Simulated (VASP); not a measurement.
# Ni (Fm-3m) in VASP: a series of runs

Ni is run at these levels: r2SCAN; tasks: single point.

Everything below comes from runs of VASP 6.6.1. Logs are shortened: lines on timing, memory, paths and dates and some standing lists are left out, and cuts for length are marked.

## Step 1: The cell of the first run

It takes space group Fm-3m (No. 225, cubic). The conventional cell has a = 3.536 Å, b = 3.536 Å, c = 3.536 Å, α = 90.00°, β = 90.00°, γ = 90.00°. Ni (site symmetry m-3m) has 12 Ni at 2.50 Å within 3.3 Å.

## Step 2: Single point, r2SCAN

Contents of POSCAR:

```
Ni
1.0
    0.0000000000      1.7679500000      1.7679500000
    1.7679500000      0.0000000000      1.7679500000
    1.7679500000      1.7679500000      0.0000000000
Ni
1
Direct
    0.0000000000      0.0000000000      0.0000000000
```

Contents of INCAR.step1:

```
SYSTEM = Ni
PREC = Accurate ; ENCUT = 520
ISMEAR = -1 ; SIGMA = 0.05
LREAL = .FALSE. ; LASPH = .TRUE.
NELM = 80 ; NBANDS = 11
GGA = PE ; ALGO = Normal
EDIFF = 1E-4 ; LWAVE = .TRUE.
LCHARG = .FALSE.
```

Contents of INCAR.step2:

```
SYSTEM = Ni
PREC = Accurate ; ENCUT = 520
EDIFF = 1E-7 ; ISMEAR = -1
SIGMA = 0.05 ; LREAL = .FALSE.
LASPH = .TRUE. ; NELM = 80
ALGO = Normal ; ISIF = 2
LWAVE = .FALSE. ; LCHARG = .TRUE.
METAGGA = R2SCAN ; LMIXTAU = .TRUE.
LELF = .TRUE. ; LVHAR = .TRUE.
NBANDS = 11 ; ISTART = 1
```

Contents of KPOINTS:

```
Automatic mesh
0
G
  14 14 14
  0 0 0
```

Potentials or basis: VASP PAW PBE potentials, release 64 (Ni).

Command:

```console
cat potpaw_PBE.64/Ni/POTCAR > POTCAR
cp INCAR.step1 INCAR
mpirun -np 1 vasp_std > vasp.out
cp INCAR.step2 INCAR
mpirun -np 1 vasp_std > vasp.out
```

OUTCAR:

```text
SYSTEM = Ni
   PREC = Accurate
   ENCUT = 520
   EDIFF = 1E-7
   ISMEAR = -1
   LREAL = .FALSE.
   LASPH = .TRUE.
   NELM = 80
   ISIF = 2
   METAGGA = R2SCAN
   ISTART = 1

 ion  position               nearest neighbor table
   1  0.000  0.000  0.000-

  LATTYP: Found a face centered cubic cell.
 ALAT       =     3.5359000000

  Lattice vectors:

 A1 = (   0.0000000000,   1.7679500000,   1.7679500000)
 A2 = (   1.7679500000,   0.0000000000,   1.7679500000)
 A3 = (   1.7679500000,   1.7679500000,   0.0000000000)

Analysis of symmetry for initial positions (statically):
=====================================================================
 Subroutine PRICEL returns:
 Original cell was already a primitive cell.

 Routine SETGRP: Setting up the symmetry group for a
 face centered cubic supercell.

 Subroutine GETGRP returns: Found 48 space group operations
 (whereof 48 operations were pure point group operations)
 out of a pool of 48 trial point group operations.

The static configuration has the point symmetry O_h .

Analysis of symmetry for dynamics (positions and initial velocities):
=====================================================================
 Subroutine PRICEL returns:
 Original cell was already a primitive cell.

 Routine SETGRP: Setting up the symmetry group for a
 face centered cubic supercell.

 Subroutine GETGRP returns: Found 48 space group operations
 (whereof 48 operations were pure point group operations)
 out of a pool of 48 trial point group operations.

The dynamic configuration has the point symmetry O_h .

 Subroutine INISYM returns: Found 48 space group operations
 (whereof 48 operations are pure point group operations),
 and found     1 'primitive' translations

----------------------------------------------------------------------------------------

                                     Primitive cell

  volume of cell :      11.0520

  direct lattice vectors                    reciprocal lattice vectors
     0.000000000  1.767950000  1.767950000    -0.282813428  0.282813428  0.282813428
     1.767950000  0.000000000  1.767950000     0.282813428 -0.282813428  0.282813428
     1.767950000  1.767950000  0.000000000     0.282813428  0.282813428 -0.282813428

  length of vectors
     2.500258868  2.500258868  2.500258868     0.489847226  0.489847226  0.489847226

  position of ions in fractional coordinates (direct lattice)
     0.000000000  0.000000000  0.000000000

  ion indices of the primitive-cell ions
   primitive index   ion index
                 1           1

----------------------------------------------------------------------------------------

 KPOINTS: Automatic mesh

Automatic generation of k-mesh.
 Grid dimensions read from file:
 generate k-points for:   14   14   14

 Generating k-lattice:

  Cartesian coordinates                     Fractional coordinates (reciprocal lattice)
    -0.020200959  0.020200959  0.020200959     0.071428571  0.000000000  0.000000000
     0.020200959 -0.020200959  0.020200959     0.000000000  0.071428571  0.000000000
     0.020200959  0.020200959 -0.020200959     0.000000000  0.000000000  0.071428571

  Length of vectors
     0.034989088  0.034989088  0.034989088

  Shift w.r.t. Gamma in fractional coordinates (k-lattice)
     0.000000000  0.000000000  0.000000000

 Subroutine IBZKPT returns following result:
 ===========================================

 Found    104 irreducible k-points:

 Following reciprocal coordinates:
            Coordinates               Weight
  0.000000  0.000000  0.000000      1.000000
  0.071429  0.000000  0.000000      8.000000
  0.142857  0.000000  0.000000      8.000000
  0.214286  0.000000  0.000000      8.000000
  0.285714  0.000000  0.000000      8.000000
  0.357143  0.000000  0.000000      8.000000
[... 16 lines left out ...]
  0.214286  0.142857  0.000000     24.000000
  0.285714  0.142857  0.000000     24.000000
 [... further k-points ...]
   k-points           NKPTS =    104   k-points in BZ     NKDIM =    104   number of bands    NBANDS=     11
   number of dos      NEDOS =    301   number of ions     NIONS =      1
   total plane-waves  NPLWV =   8000
   dimension x,y,z NGX =    20 NGY =   20 NGZ =   20
   dimension x,y,z NGXF=    40 NGYF=   40 NGZF=   40
   ions per type =               1
   NGX,Y,Z   is equivalent  to a cutoff of  13.30, 13.30, 13.30 a.u.
   NGXF,Y,Z  is equivalent  to a cutoff of  26.60, 26.60, 26.60 a.u.
 SYSTEM =  Ni
   PREC   = accura    normal or accurate (medium, high low for compatibility)
   ISTART =      1    job   : 0-new  1-cont  2-samecut
   ICHARG =      0    charge: 1-file 2-atom 10-const
   ISPIN  =      1    spin polarized calculation?
   LNONCOLLINEAR =      F non collinear calculations
   LSORBIT =      F    spin-orbit coupling
   LASPH  =      T    aspherical Exc in radial PAW
   ENCUT  =  520.0 eV  38.22 Ry    6.18 a.u.   4.65  4.65  4.65*2*pi/ulx,y,z
   NELM   =     80;   NELMIN=  2; NELMDL=  0     # of ELM steps
   EDIFF  = 0.1E-06   stopping-criterion for ELM
   LREAL  =      F    real-space projection
   EDIFFG = 0.1E-05   stopping-criterion for IOM
   NSW    =      0    number of steps for IOM
   IBRION =     -1    ionic relax: 0-MD 1-quasi-New 2-CG
   NFREE  =      0    steps in history (QN), initial steepest desc. (CG)
   ISIF   =      2    stress and relaxation
   ISYM   =      2    0-nonsym 1-usesym 2-fastsym
   POTIM  = 0.5000    time-step for ionic-motion
   TEBEG  =    0.0;   TEEND  =   0.0 temperature during run
   PSTRESS=    0.0 pullay stress
   NELECT =      10.0000    total number of electrons
   NUPDOWN=      -1.0000    fix difference up-down
   EMIN   =  10.00;   EMAX   =-10.00  energy-range for DOS
   EFERMI =   0.00;   METHOD = LEGACY
   ISMEAR =    -1;   SIGMA  =   0.05  broadening in eV -4-tet -1-fermi 0-gaus
   EFERMI_NEDOS =   21; number of points for ismear=-14 and -15
   IALGO  =     38    algorithm
   IMIX   =      4    mixing-type and parameters
     AMIX     =   0.40;   BMIX     =  1.00
     AMIX_MAG =   1.60;   BMIX_MAG =  1.00
  volume/ion in A,a.u.               =      11.05        74.58
  Fermi-wavevector in a.u.,A,eV,Ry     =   1.583415  2.992221 34.112584  2.507204
  Thomas-Fermi vector in A             =   2.683189
   LORBIT       =      0    0 simple, 1 ext, 2 COOP (PROOUT), +10 PAW based schemes
   METAGGA = R2SCAN    functional components
   LHFCALC =     F    Hartree Fock is set to
   AEXX    =    0.0000 exact exchange contribution
   IVDW    =     0    specifies the selected vdW correction
   LEPSILON=     F    determine dielectric tensor
   LRPA    =     F    only Hartree local field effects (RPA)
 non-spin polarized calculation
  energy-cutoff  :      520.00
  volume of cell :       11.05
 maximum number of plane-waves:       307
   NGX =  9   NGY =  9   NGZ =  9

 number of electron      10.0000010 magnetization

 Free energy of the ion-electron system (eV)
  ---------------------------------------------------
  ext. energy  EPLUGINS =         0.00000000
  ---------------------------------------------------
  free energy    TOTEN  =       -11.81510664 eV

  energy without entropy =      -11.78581449  energy(sigma->0) =      -11.80046056

 E-fermi :   8.7182     XC(G=0): -14.2476

 val. band max:        8.7161891544   @ k =   0.4286   0.2857   0.0000
 cond. band min:       8.7210729953   @ k =   0.4286   0.3571   0.0000
 fundamental gap:      0.0048838408
 Fermi energy:         8.7182011504

 k-point     1 :       0.0000    0.0000    0.0000
  band No.  band energies     occupation
      1      -0.2920      2.00000
      2       6.9109      2.00000
      3       6.9109      2.00000
      4       6.9109      2.00000
      5       7.9161      2.00000
      6       7.9161      2.00000
      7      33.3678      0.00000
      8      37.5667      0.00000
      9      37.5667      0.00000
     10      37.5667      0.00000
     11      40.2631      0.00000

 k-point     2 :       0.0714    0.0000    0.0000
  band No.  band energies     occupation
      1      -0.0871      2.00000
      2       6.8557      2.00000
      3       6.9556      2.00000
      4       6.9556      2.00000
      5       7.8977      2.00000
      6       7.8977      2.00000
      7      32.6021      0.00000
      8      35.3913      0.00000
      9      37.0439      0.00000
     10      37.0439      0.00000
     11      41.0204      0.00000

 k-point     3 :       0.1429    0.0000    0.0000
  band No.  band energies     occupation
      1       0.5135      2.00000
      2       6.7147      2.00000
      3       7.0554      2.00000
      4       7.0554      2.00000
      5       7.8755      2.00000
      6       7.8755      2.00000
      7      29.4755      0.00000
      8      34.3741      0.00000
      9      36.2046      0.00000
     10      36.2046      0.00000
     11      41.6865      0.00000

 k-point     4 :       0.2143    0.0000    0.0000
  band No.  band energies     occupation
      1       1.4576      2.00000
      2       6.5633      2.00000
      3       7.1064      2.00000
      4       7.1064      2.00000
      5       7.9476      2.00000
      6       7.9477      2.00000
      7      25.7096      0.00000
      8      33.8362      0.00000
      9      35.5032      0.00000
     10      35.5032      0.00000
     11      41.7619      0.00000
[... 239 lines left out ...]
 k-point    22 :       0.1429    0.1429    0.0000
  band No.  band energies     occupation
      1       0.7763      2.00000
      2       6.5354      2.00000
      3       7.2077      2.00000
      4       7.2077      2.00000
      5       7.5949      2.00000
      6       8.0471      2.00000
      7      31.6947      0.00000
      8      32.7718      0.00000
      9      32.7718      0.00000
     10      34.0661      0.00000
     11      40.5829      0.00000

 k-point    23 :       0.2143    0.1429    0.0000
  band No.  band energies     occupation
      1       1.4685      2.00000
      2       6.3547      2.00000
      3       7.2455      2.00000
      4       7.3398      2.00000
      5       7.6047      2.00000
      6       8.1280      1.99999
      7      28.7357      0.00000
      8      31.5707      0.00000
      9      32.0745      0.00000
     10      34.3886      0.00000
     11      38.8992      0.00000

 k-point    24 :       0.2857    0.1429    0.0000
  band No.  band energies     occupation
      1       2.4501      2.00000
      2       6.1995      2.00000
      3       7.0482      2.00000
      4       7.3777      2.00000
      5       7.9696      2.00000
      6       8.2928      1.99960
      7      24.9942      0.00000
      8      30.7413      0.00000
      9      31.3350      0.00000
     10      34.1728      0.00000
     11      39.4971      0.00000

 [... further k-points ...]
[... 5 lines left out ...]
  --------------------------------------------------------------------------------------
  -------------------------------------------------------------------------------------
  Total       -0.7978153     -0.7978153     -0.7978153      0.0000000      0.0000000     -0.0000000
  in kB     -115.6572889   -115.6572889   -115.6572889      0.0000000      0.0000000     -0.0000000
  external PRESSURE =    -115.6572889 kB  Pullay stress =       0.0000000 kB

 VOLUME and BASIS-vectors are now :
 -----------------------------------------------------------------------------
  energy-cutoff  :      520.00
  volume of cell :       11.05
      direct lattice vectors                 reciprocal lattice vectors
     0.000000000  1.767950000  1.767950000    -0.282813428  0.282813428  0.282813428
     1.767950000  0.000000000  1.767950000     0.282813428 -0.282813428  0.282813428
     1.767950000  1.767950000  0.000000000     0.282813428  0.282813428 -0.282813428

 POSITION                                       TOTAL-FORCE (eV/Angst)
 -----------------------------------------------------------------------------------
      0.00000      0.00000      0.00000        -0.000000      0.000000     -0.000000
 -----------------------------------------------------------------------------------
    total drift:                               -0.000000     -0.000000     -0.000000

  FREE ENERGIE OF THE ION-ELECTRON SYSTEM (eV)
  ---------------------------------------------------
  free  energy   TOTEN  =       -11.8151066406 eV

  energy  without entropy=      -11.7858144891  energy(sigma->0) =      -11.80046056
```

It took 56 s on 1 thread of AMD EPYC 7R13 (Zen 3), shared host; peak memory 0.1 GiB.

What came out:

```
Free energy            : -11.8151 eV
Pressure               : -11.6 GPa
Band gap on the k mesh : zero (band 5 reaches 8.92 eV, above the bottom of band 6 at 7.88 eV)
```

Caveat: the PAW data sets were made with another functional, which shifts forces and pressure a little; the run has no spin polarisation.

## Step 3: Single point, r2SCAN

POSCAR is that of step 2.

Contents of INCAR.step1:

```
  PREC = Accurate
  ENCUT = 520
  ISMEAR = -1
  SIGMA = 0.05
  LREAL = False
  LASPH = True
  NELM = 80
  NBANDS = 11
  GGA = PE
  ALGO = Normal
  EDIFF = 1E-4
  LWAVE = True
  LCHARG = False
```

Contents of INCAR.step2:

```
  PREC = Accurate
  ENCUT = 520
  EDIFF = 1E-7
  ISMEAR = -1
  SIGMA = 0.05
  LREAL = False
  LASPH = True
  NELM = 80
  ALGO = Normal
  ISIF = 2
  LWAVE = False
  LCHARG = False
  METAGGA = R2SCAN
  LMIXTAU = True
  NBANDS = 11
  ISTART = 1
```

Contents of KPOINTS:

```
regular mesh
0
Gamma
  14 14 14
```

Potentials or basis: VASP PAW PBE potentials, release 64 (Ni).

Command:

```console
cat potpaw_PBE.64/Ni/POTCAR > POTCAR
cp INCAR.step1 INCAR
mpirun -np 1 vasp_std > vasp.out
cp INCAR.step2 INCAR
mpirun -np 1 vasp_std > vasp.out
```

Wall time 56 s (1 thread of AMD EPYC 7R13 (Zen 3), shared host); peak memory 0.1 GiB.

It converged, with:

| Quantity | Value |
| --- | --- |
| Free energy | -11.8151 eV |
| Pressure | -11.6 GPa |
| Band gap on the k mesh | zero (band 5 reaches 8.92 eV, above the bottom of band 6 at 7.88 eV) |

Levels at points of the mesh, in eV from the Fermi level:
```csv
k point,band 1,band 2,band 3,band 4,band 5,band 6,band 7,band 8,band 9,band 10
"(0.00, 0.00, 0.00)",-9.01,-1.81,-1.81,-1.81,-0.80,-0.80,24.65,28.85,28.85,28.85
"(0.50, 0.00, 0.00)",-4.42,-1.90,-1.90,-0.08,-0.02,-0.02,6.27,23.16,25.86,25.86
"(0.50, 0.50, 0.00)",-4.31,-3.67,-0.09,0.20,0.20,2.76,9.79,15.67,15.67,20.38
```

Caveat: the PAW data sets were made with another functional, which shifts forces and pressure a little; the run has no spin polarisation. Spin polarisation is off, so any magnetic state and its effect on volume and gap are missing.

## Step 4: Single point, r2SCAN

POSCAR is that of step 3.

Contents of INCAR.step1:

```
SYSTEM = Ni
  PREC = Accurate
  ENCUT = 660
  ISMEAR = -1
  SIGMA = 0.05
  LREAL = .False.
  LASPH = .True.
  NELM = 120
  NBANDS = 11
  GGA = PE
  ALGO = Normal
  EDIFF = 1E-5
  LWAVE = .True.
  LCHARG = .False.
  GGA_COMPAT = .False.
```

Contents of INCAR.step2:

```
SYSTEM = Ni
  PREC = Accurate
  ENCUT = 660
  EDIFF = 1E-6
  ISMEAR = -1
  SIGMA = 0.05
  LREAL = .False.
  LASPH = .True.
  NELM = 120
  ALGO = Normal
  ISIF = 2
  LWAVE = .False.
  LCHARG = .False.
  METAGGA = R2SCAN
  LMIXTAU = .True.
  NBANDS = 11
  ISTART = 1
  GGA_COMPAT = .False.
```

Contents of KPOINTS:

```
regular mesh
0
Gamma
  7 7 7
  0 0 0
```

Command:

```console
cat potpaw_PBE.64/Ni/POTCAR > POTCAR
cp INCAR.step1 INCAR
mpirun -np 1 vasp_std > vasp.out
cp INCAR.step2 INCAR
mpirun -np 1 vasp_std > vasp.out
```

Wall time 22 s (1 thread of AMD EPYC 7R43 (Zen 3), shared host); peak memory 0.11 GiB.

It converged, with:

* Free energy: -11.8251 eV
* Pressure: -11.8 GPa
* Band gap on the k mesh: zero (band 5 reaches 8.86 eV, above the bottom of band 6 at 7.90 eV)

Levels at points of the mesh, in eV from the Fermi level:
```csv
k point,band 2,band 3,band 4,band 5,band 6,band 7,band 8,band 9
"(0.00, 0.00, 0.00)",-1.84,-1.84,-1.84,-0.83,-0.83,24.60,28.80,28.80
```

Caveat: the k points lie up to 0.44 Å⁻¹ apart; the PAW data sets were made with another functional, which shifts forces and pressure a little; the run has no spin polarisation. Spin polarisation is off, so any magnetic state and its effect on volume and gap are missing.

## Step 5: Single point, r2SCAN

POSCAR is that of step 4.

Contents of INCAR.step1:

```
ALGO = Normal
EDIFF = 1E-5
ENCUT = 660
GGA = PE
GGA_COMPAT = False
ISMEAR = -1
LASPH = True
LCHARG = False
LREAL = False
LWAVE = True
NBANDS = 11
NELM = 120
PREC = Accurate
SIGMA = 0.003
```

Contents of INCAR.step2:

```
ALGO = Normal
EDIFF = 1E-6
ENCUT = 660
GGA_COMPAT = False
ISIF = 2
ISMEAR = -1
ISTART = 1
LASPH = True
LCHARG = True
LELF = True
LMIXTAU = True
LREAL = False
LVHAR = True
LWAVE = False
METAGGA = R2SCAN
NBANDS = 11
NELM = 120
PREC = Accurate
SIGMA = 0.003
```

Contents of KPOINTS:

```
k-points
0
Gamma
  14 14 14
```

Command:

```console
cat potpaw_PBE.64/Ni/POTCAR > POTCAR
cp INCAR.step1 INCAR
mpirun -np 1 vasp_std > vasp.out
cp INCAR.step2 INCAR
mpirun -np 1 vasp_std > vasp.out
```

Wall time 95 s (1 thread of AMD EPYC 7R43 (Zen 3), shared host); peak memory 0.12 GiB.

Results (log left out):

| Property | Result |
| --- | --- |
| Free energy | -11.7994 eV |
| Pressure | -11.9 GPa |
| Band gap on the k mesh | zero (band 5 reaches 8.91 eV, above the bottom of band 6 at 7.86 eV) |

Levels at points of the mesh, in eV from the Fermi level:
| k point | band 2 | band 3 | band 4 | band 5 | band 6 | band 7 | band 8 | band 9 |
| --- | --- | --- | --- | --- | --- | --- | --- | --- |
| (0.00, 0.00, 0.00) | -1.79 | -1.79 | -1.79 | -0.79 | -0.79 | 24.68 | 28.88 | 28.88 |
| (0.50, 0.00, 0.00) | -1.89 | -1.89 | -0.06 | 0.00 | 0.00 | 6.29 | 23.19 | 25.89 |
| (0.50, 0.50, 0.00) | -3.65 | -0.07 | 0.22 | 0.22 | 2.78 | 9.81 | 15.70 | 15.70 |

Caveat: the PAW data sets were made with another functional, which shifts forces and pressure a little; the run has no spin polarisation. Spin polarisation is off, so any magnetic state and its effect on volume and gap are missing.

## Step 6: Summary

```tsv
k mesh	cutoff (eV)	smearing	gap on the mesh (eV)	pressure (GPa)
14 × 14 × 14	520	fermi-dirac 0.05 eV	none	-11.6
7 × 7 × 7	660	fermi-dirac 0.05 eV	none	-11.8
14 × 14 × 14	660	fermi-dirac 0.003 eV	none	-11.9
```

Alike in all rows: task single point; level r2SCAN; potentials or basis VASP PAW PBE potentials, release 64 (Ni); no spin polarisation; cell as given.

Caveats: some runs use coarse meshes; the PAW data sets were made with another functional, which shifts forces and pressure a little; the run has no spin polarisation.

Absolute energies hang on the potentials; compare differences alone.
